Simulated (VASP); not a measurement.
# KNbO3 (Cm) in VASP: a series of runs, part 3 of 3

VASP 6.6.1. The steps go on from the part before.

## Step 4: Single point, PBE

INCAR

```
PREC     = Accurate       # precision mode
ENCUT    = 600            # plane-wave cutoff, eV
EDIFF    = 1E-6           # SCF threshold, eV
ISMEAR   = -1             # smearing method
SIGMA    = 0.02           # smearing width, eV
LREAL    = False          # projectors in reciprocal space
LASPH    = True           # aspherical terms in the spheres
NELM     = 120            # most SCF steps
ALGO     = Normal         # electronic algorithm
ISIF     = 2              # what is computed and relaxed
LWAVE    = False          # write WAVECAR
LCHARG   = True           # write CHGCAR
GGA      = PE             # functional
LELF     = True           # ELF
LVHAR    = True         
NBANDS   = 28             # bands
GGA_COMPAT= False
```

KPOINTS

```
regular mesh
0
Gamma
  6 6 6
```

POSCAR

```
KNbO3
1.0
    3.9960000000      0.0099900000      0.0099900000
    0.0099900000      3.9960000000      0.0099900000
    0.0101575000      0.0101575000      4.0630000000
K Nb O
1 1 3
Direct
    0.0000000000      0.0000000000      0.0180000000
    0.5000000000      0.5000000000      0.5000000000
    0.5000000000      0.5000000000      0.0440000000
    0.5000000000      0.0000000000      0.5400000000
    0.0000000000      0.5000000000      0.5400000000
```

Potentials or basis: VASP PAW PBE potentials, release 64 (K_sv, Nb_sv, O).

Launch:

```bash
$ cat potpaw_PBE.64/K_sv/POTCAR potpaw_PBE.64/Nb_sv/POTCAR potpaw_PBE.64/O/POTCAR > POTCAR
$ mpirun -np 1 vasp_std > vasp.out
```

OUTCAR:

```text
PREC = Accurate
   ENCUT = 600
   EDIFF = 1E-6
   ISMEAR = -1
   LREAL = False
   LASPH = True
   NELM = 120
   ISIF = 2
   GGA = PE

 ion  position               nearest neighbor table
   1  0.000  0.000  0.018-   4 2.78   5 2.78   5 2.79   4 2.79   3 2.82   3 2.82   3 2.83   3 2.84

   2  0.500  0.500  0.500-   3 1.85   4 2.00   5 2.00   4 2.01   5 2.01   3 2.21
   3  0.500  0.500  0.044-   2 1.85   2 2.21   1 2.82   1 2.82   1 2.83   1 2.84
   4  0.500  0.000  0.540-   2 2.00   2 2.01   1 2.78   1 2.79
   5  0.000  0.500  0.540-   2 2.00   2 2.01   1 2.78   1 2.79

  LATTYP: Found a base centered monoclinic cell.
 ALAT       =     5.6653606205
 B/A-ratio  =     0.9950062810
 C/A-ratio  =     0.7171697736
 COS(beta)  =    -0.0070621630

  Lattice vectors:

 A1 = (  -3.9960000000,  -0.0099900000,  -0.0099900000)
 A2 = (  -0.0099900000,  -3.9960000000,  -0.0099900000)
 A3 = (   0.0101575000,   0.0101575000,   4.0630000000)

Analysis of symmetry for initial positions (statically):
=====================================================================
 Subroutine PRICEL returns:
 Original cell was already a primitive cell.

 Routine SETGRP: Setting up the symmetry group for a
 base centered monoclinic supercell.

 Subroutine GETGRP returns: Found  2 space group operations
 (whereof  2 operations were pure point group operations)
 out of a pool of  4 trial point group operations.

The static configuration has the point symmetry C_1h.

Analysis of symmetry for dynamics (positions and initial velocities):
=====================================================================
 Subroutine PRICEL returns:
 Original cell was already a primitive cell.

 Routine SETGRP: Setting up the symmetry group for a
 base centered monoclinic supercell.

 Subroutine GETGRP returns: Found  2 space group operations
 (whereof  2 operations were pure point group operations)
 out of a pool of  4 trial point group operations.

The dynamic configuration has the point symmetry C_1h.

 Subroutine INISYM returns: Found  2 space group operations
 (whereof  2 operations are pure point group operations),
 and found     1 'primitive' translations

----------------------------------------------------------------------------------------

                                     Primitive cell

  volume of cell :      64.8768

  direct lattice vectors                    reciprocal lattice vectors
     3.996000000  0.009990000  0.009990000     0.250253371 -0.000624073 -0.000624073
     0.009990000  3.996000000  0.009990000    -0.000624073  0.250253371 -0.000624073
     0.010157500  0.010157500  4.063000000    -0.000613782 -0.000613782  0.246126623

  length of vectors
     3.996024975  3.996024975  4.063025394     0.250254927  0.250254927  0.246128154

  position of ions in fractional coordinates (direct lattice)
     0.000000000  0.000000000  0.018000000
     0.500000000  0.500000000  0.500000000
     0.500000000  0.500000000  0.044000000
     0.500000000  1.000000000  0.540000000
     1.000000000  0.500000000  0.540000000

  ion indices of the primitive-cell ions
   primitive index   ion index
                 1           1
                 2           2
[... 26 lines left out ...]
 ===========================================

 Found     68 irreducible k-points:

 Following reciprocal coordinates:
            Coordinates               Weight
  0.000000  0.000000  0.000000      1.000000
  0.166667  0.000000  0.000000      4.000000
  0.333333  0.000000  0.000000      4.000000
  0.500000 -0.000000  0.000000      2.000000
  0.166667  0.166667  0.000000      2.000000
  0.333333  0.166667  0.000000      4.000000
[... 16 lines left out ...]
 -0.333333  0.166667  0.166667      4.000000
 -0.166667  0.166667  0.166667      4.000000
 [... further k-points ...]
   k-points           NKPTS =     68   k-points in BZ     NKDIM =     68   number of bands    NBANDS=     28
   number of dos      NEDOS =    301   number of ions     NIONS =      5
   total plane-waves  NPLWV =  32768
   dimension x,y,z NGX =    32 NGY =   32 NGZ =   32
   dimension x,y,z NGXF=    64 NGYF=   64 NGZF=   64
   ions per type =               1   1   3
   NGX,Y,Z   is equivalent  to a cutoff of  13.31, 13.31, 13.09 a.u.
   NGXF,Y,Z  is equivalent  to a cutoff of  26.63, 26.63, 26.19 a.u.
 SYSTEM =  unknown system
   PREC   = accura    normal or accurate (medium, high low for compatibility)
   ISTART =      0    job   : 0-new  1-cont  2-samecut
   ICHARG =      2    charge: 1-file 2-atom 10-const
   ISPIN  =      1    spin polarized calculation?
   LNONCOLLINEAR =      F non collinear calculations
   LSORBIT =      F    spin-orbit coupling
   LASPH  =      T    aspherical Exc in radial PAW
   ENCUT  =  600.0 eV  44.10 Ry    6.64 a.u.   7.98  7.98  8.11*2*pi/ulx,y,z
   NELM   =    120;   NELMIN=  2; NELMDL= -5     # of ELM steps
   EDIFF  = 0.1E-05   stopping-criterion for ELM
   LREAL  =      F    real-space projection
   EDIFFG = 0.1E-04   stopping-criterion for IOM
   NSW    =      0    number of steps for IOM
   IBRION =     -1    ionic relax: 0-MD 1-quasi-New 2-CG
   NFREE  =      0    steps in history (QN), initial steepest desc. (CG)
   ISIF   =      2    stress and relaxation
   ISYM   =      2    0-nonsym 1-usesym 2-fastsym
   POTIM  = 0.5000    time-step for ionic-motion
   TEBEG  =    0.0;   TEEND  =   0.0 temperature during run
   PSTRESS=    0.0 pullay stress
   NELECT =      40.0000    total number of electrons
   NUPDOWN=      -1.0000    fix difference up-down
   EMIN   =  10.00;   EMAX   =-10.00  energy-range for DOS
   EFERMI =   0.00;   METHOD = LEGACY
   ISMEAR =    -1;   SIGMA  =   0.02  broadening in eV -4-tet -1-fermi 0-gaus
   EFERMI_NEDOS =   21; number of points for ismear=-14 and -15
   IALGO  =     38    algorithm
   IMIX   =      4    mixing-type and parameters
     AMIX     =   0.40;   BMIX     =  1.00
     AMIX_MAG =   1.60;   BMIX_MAG =  1.00
  volume/ion in A,a.u.               =      12.98        87.56
  Fermi-wavevector in a.u.,A,eV,Ry     =   1.393365  2.633078 26.415255  1.941466
  Thomas-Fermi vector in A             =   2.517018
   LORBIT       =      0    0 simple, 1 ext, 2 COOP (PROOUT), +10 PAW based schemes
   GGA     = PE    functional components
   LHFCALC =     F    Hartree Fock is set to
   AEXX    =    0.0000 exact exchange contribution
   IVDW    =     0    specifies the selected vdW correction
   LEPSILON=     F    determine dielectric tensor
   LRPA    =     F    only Hartree local field effects (RPA)
 non-spin polarized calculation
  energy-cutoff  :      600.00
  volume of cell :       64.88
 maximum number of plane-waves:      2212
   NGX = 15   NGY = 15   NGZ = 17

 number of electron      39.9999992 magnetization

 Free energy of the ion-electron system (eV)
  ---------------------------------------------------
  ext. energy  EPLUGINS =         0.00000000
  ---------------------------------------------------
  free energy    TOTEN  =       -38.86792550 eV

  energy without entropy =      -38.86792550  energy(sigma->0) =      -38.86792550

 E-fermi :   3.8270     XC(G=0): -10.7164

 val. band max:        3.2916356729   @ k =   0.5000   0.5000   0.5000
 cond. band min:       4.8638030093   @ k =   0.0000   0.0000   0.0000
 fundamental gap:      1.5721673363
 Fermi energy:         3.8269686890

 k-point     1 :       0.0000    0.0000    0.0000
  band No.  band energies     occupation
      1     -51.6255      2.00000
      2     -27.8055      2.00000
      3     -27.6754      2.00000
      4     -27.6723      2.00000
      5     -24.1610      2.00000
      6     -13.9308      2.00000
[... 733 lines left out ...]
     27      12.1552      0.00000
     28      12.2485      0.00000

 [... further k-points ...]

------------------------ aborting loop because EDIFF is reached ----------------------------------------

  FORCE on cell =-STRESS in cart. coord.  units (eV):
  Direction    XX          YY          ZZ          XY          YZ          ZX
  --------------------------------------------------------------------------------------
  -------------------------------------------------------------------------------------
  Total        0.8636884      0.8636884      1.9728991     -0.1911985     -0.1788747     -0.1788747
  in kB       21.3293692     21.3293692     48.7220783     -4.7217767     -4.4174327     -4.4174329
  external PRESSURE =      30.4602722 kB  Pullay stress =       0.0000000 kB

 VOLUME and BASIS-vectors are now :
 -----------------------------------------------------------------------------
  energy-cutoff  :      600.00
  volume of cell :       64.88
      direct lattice vectors                 reciprocal lattice vectors
     3.996000000  0.009990000  0.009990000     0.250253371 -0.000624073 -0.000624073
     0.009990000  3.996000000  0.009990000    -0.000624073  0.250253371 -0.000624073
     0.010157500  0.010157500  4.063000000    -0.000613782 -0.000613782  0.246126623

 POSITION                                       TOTAL-FORCE (eV/Angst)
 -----------------------------------------------------------------------------------
      0.00018      0.00018      0.07313        -0.000787     -0.000787     -0.018446
      2.00807      2.00807      2.04149        -0.007913     -0.007913      0.185145
      2.00344      2.00344      0.18876         0.008831      0.008831     -0.126562
      2.00349      0.01048      2.19901         0.005168     -0.005299     -0.020068
      0.01048      2.00349      2.19901        -0.005299      0.005168     -0.020068
 -----------------------------------------------------------------------------------
    total drift:                               -0.000058     -0.000058      0.000236

  FREE ENERGIE OF THE ION-ELECTRON SYSTEM (eV)
  ---------------------------------------------------
  free  energy   TOTEN  =       -38.8679254961 eV

  energy  without entropy=      -38.8679254961  energy(sigma->0) =      -38.86792550
```

Wall time 2.6 min (1 thread of Intel Xeon 8259CL, shared host); peak memory 0.28 GiB.

Results:

| Quantity | Value |
| --- | --- |
| Free energy | -38.8679 eV |
| Pressure | 3.0 GPa |
| Largest force | 0.185 eV/Å |
| Band gap on the k mesh | 1.57 eV (least direct gap 2.41 eV) |

Forces on the atoms (eV/Å):
```
K   -0.001 -0.001 -0.018
Nb  -0.008 -0.008  0.185
O    0.009  0.009 -0.127
O    0.005 -0.005 -0.020
O   -0.005  0.005 -0.020
```

Caveat: the cell stands under pressure.

## Step 5: Single point, PBE

INCAR

```
SYSTEM = KNbO3
PREC = Accurate
ENCUT = 600
EDIFF = 1E-6
ISMEAR = -1
SIGMA = 0.02
LREAL = .False.
LASPH = .True.
NELM = 120
ALGO = Normal
ISIF = 2
LWAVE = .False.
LCHARG = .False.
GGA = PE
NBANDS = 28
GGA_COMPAT = .False.
```

KPOINTS

```
Automatic mesh
0
Gamma
  6 6 6
  0 0 0
```

Edit POSCAR of step 4 so:

```diff
@@ -2,5 +2,5 @@
 1.0
-    3.9960000000      0.0099900000      0.0099900000
-    0.0099900000      3.9960000000      0.0099900000
-    0.0101575000      0.0101575000      4.0630000000
+    3.9960000000      0.0199800000      0.0199800000
+    0.0199800000      3.9960000000      0.0199800000
+    0.0203150000      0.0203150000      4.0630000000
 K Nb O
```

Potentials or basis: VASP PAW PBE potentials, release 64 (K_sv, Nb_sv, O).

Launch:

```bash
$ cat potpaw_PBE.64/K_sv/POTCAR potpaw_PBE.64/Nb_sv/POTCAR potpaw_PBE.64/O/POTCAR > POTCAR
$ mpirun -np 1 vasp_std > vasp.out
```

OUTCAR:

```text
SYSTEM = KNbO3
   PREC = Accurate
   ENCUT = 600
   EDIFF = 1E-6
   ISMEAR = -1
   LREAL = .False.
   LASPH = .True.
   NELM = 120
   ISIF = 2
   GGA = PE

 ion  position               nearest neighbor table
   1  0.000  0.000  0.018-   4 2.77   5 2.77   5 2.80   4 2.80   3 2.81   3 2.81   3 2.84   3 2.84
                             2 3.43   2 3.43   2 3.43
   2  0.500  0.500  0.500-   3 1.85   4 2.00   5 2.00   4 2.01   5 2.01   3 2.21   1 3.43   1 3.43
                             1 3.43
   3  0.500  0.500  0.044-   2 1.85   2 2.21   1 2.81   1 2.81   1 2.84   1 2.84
   4  0.500  0.000  0.540-   2 2.00   2 2.01   1 2.77   1 2.80
   5  0.000  0.500  0.540-   2 2.00   2 2.01   1 2.77   1 2.80

  LATTYP: Found a base centered monoclinic cell.
 ALAT       =     5.6795939575
 B/A-ratio  =     0.9900252466
 C/A-ratio  =     0.7153859244
 COS(beta)  =    -0.0141062544

  Lattice vectors:

 A1 = (  -3.9960000000,  -0.0199800000,  -0.0199800000)
 A2 = (  -0.0199800000,  -3.9960000000,  -0.0199800000)
 A3 = (   0.0203150000,   0.0203150000,   4.0630000000)
[... 179 lines left out ...]

 E-fermi :   3.8338     XC(G=0): -10.7166

 val. band max:        3.2934149300   @ k =   0.5000   0.5000   0.5000
 cond. band min:       4.8632801364   @ k =   0.0000   0.0000   0.0000
 fundamental gap:      1.5698652063
 Fermi energy:         3.8337765950

 k-point     1 :       0.0000    0.0000    0.0000
  band No.  band energies     occupation
      1     -51.6251      2.00000
      2     -27.8051      2.00000
      3     -27.6765      2.00000
      4     -27.6702      2.00000
      5     -24.1607      2.00000
      6     -13.9303      2.00000
[... 733 lines left out ...]
     27      12.1577      0.00000
     28      12.2499      0.00000

 [... further k-points ...]

------------------------ aborting loop because EDIFF is reached ----------------------------------------

  FORCE on cell =-STRESS in cart. coord.  units (eV):
  Direction    XX          YY          ZZ          XY          YZ          ZX
  --------------------------------------------------------------------------------------
  -------------------------------------------------------------------------------------
  Total        0.8666791      0.8666791      1.9754753     -0.3820757     -0.3573717     -0.3573717
  in kB       21.4044262     21.4044262     48.7884334     -9.4361461     -8.8260309     -8.8260307
  external PRESSURE =      30.5324286 kB  Pullay stress =       0.0000000 kB

 VOLUME and BASIS-vectors are now :
 -----------------------------------------------------------------------------
  energy-cutoff  :      600.00
  volume of cell :       64.87
      direct lattice vectors                 reciprocal lattice vectors
     3.996000000  0.019980000  0.019980000     0.250262701 -0.001245088 -0.001245088
     0.019980000  3.996000000  0.019980000    -0.001245088  0.250262701 -0.001245088
     0.020315000  0.020315000  4.063000000    -0.001224556 -0.001224556  0.246135800

 POSITION                                       TOTAL-FORCE (eV/Angst)
 -----------------------------------------------------------------------------------
      0.00037      0.00037      0.07313        -0.001759     -0.001759     -0.018314
      2.01815      2.01815      2.05148        -0.015782     -0.015782      0.183875
      2.00888      2.00888      0.19875         0.017833      0.017833     -0.125411
      2.00897      0.02096      2.20401         0.010394     -0.010685     -0.020075
      0.02096      2.00897      2.20401        -0.010685      0.010394     -0.020075
 -----------------------------------------------------------------------------------
    total drift:                               -0.000101     -0.000101      0.000330

  FREE ENERGIE OF THE ION-ELECTRON SYSTEM (eV)
  ---------------------------------------------------
  free  energy   TOTEN  =       -38.8637300382 eV

  energy  without entropy=      -38.8637300382  energy(sigma->0) =      -38.86373004
```

stdout:

```text
POSCAR found type information on POSCAR K NbO
 POSCAR found :  3 types and       5 ions
 scaLAPACK will be used
 LDA part: xc-table for (Slater+PW92), standard interpolation
 POSCAR, INCAR and KPOINTS ok, starting setup
 FFT: planning ... GRIDC
 FFT: planning ... GRID_SOFT
 FFT: planning ... GRID
 WAVECAR not read
 entering main loop
```

Run time: 3.1 min. Hardware: 1 thread of Intel Xeon 8259CL, shared host; peak memory 0.28 GiB.

Results:

* Free energy: -38.8637 eV
* Pressure: 3.1 GPa
* Largest force: 0.185 eV/Å
* Band gap on the k mesh: 1.57 eV (least direct gap 2.39 eV)

Forces in eV/Å, atoms in the order of the input:
```
K   -0.002 -0.002 -0.018
Nb  -0.016 -0.016  0.184
O    0.018  0.018 -0.125
O    0.010 -0.011 -0.020
O   -0.011  0.010 -0.020
```

Levels at points of the mesh, in eV from the valence-band top:
| k point | band 16 | band 17 | band 18 | band 19 | band 20 | band 21 | band 22 | band 23 | band 24 | band 25 |
| --- | --- | --- | --- | --- | --- | --- | --- | --- | --- | --- |
| (0.00, 0.00, 0.00) | -1.62 | -1.17 | -1.07 | -0.89 | -0.82 | 1.57 | 2.22 | 2.24 | 5.45 | 5.58 |
| (0.50, 0.00, 0.00) | -2.20 | -2.10 | -1.60 | -1.54 | -1.18 | 2.32 | 4.12 | 4.25 | 5.51 | 7.70 |
| (0.50, 0.50, 0.00) | -2.92 | -1.66 | -1.61 | -1.59 | -0.03 | 4.25 | 4.28 | 5.18 | 6.20 | 9.77 |
| (0.00, 0.00, 0.50) | -2.05 | -2.04 | -1.58 | -0.88 | -0.81 | 1.68 | 4.22 | 4.24 | 5.47 | 8.00 |
| (0.50, 0.00, 0.50) | -2.80 | -1.48 | -1.46 | -1.45 | -0.25 | 4.15 | 4.26 | 5.12 | 6.71 | 9.68 |
| (0.50, 0.50, 0.50) | -3.90 | -3.90 | -0.22 | -0.21 | 0.00 | 5.21 | 5.22 | 5.26 | 8.54 | 8.80 |

Caveat: the cell stands under pressure. A k mesh can miss the band edges.

## Step 6: The runs side by side

```csv
cell,gap on the mesh (eV),pressure (GPa),largest force (eV/Å)
"a = 3.996, b = 3.996, c = 4.063 Å, angles 90.6°, 5 atoms",1.57,3.1,0.19
"a = 3.996, b = 3.996, c = 4.063 Å, angles 90.3°, 5 atoms",1.57,3.0,0.19
"a = 3.996, b = 3.996, c = 4.063 Å, angles 89.7°, 5 atoms",1.57,3.0,0.19
"a = 3.996, b = 3.996, c = 4.063 Å, angles 89.4°, 5 atoms",1.57,3.1,0.19
```

Alike in all rows: task single point; level PBE; potentials or basis VASP PAW PBE potentials, release 64 (K_sv, Nb_sv, O); no spin polarisation; k mesh 6 × 6 × 6; cutoff (eV) 600; smearing fermi-dirac 0.02 eV.

Caveats: the cell stands under pressure.

Absolute energies hang on the potentials; compare differences alone.
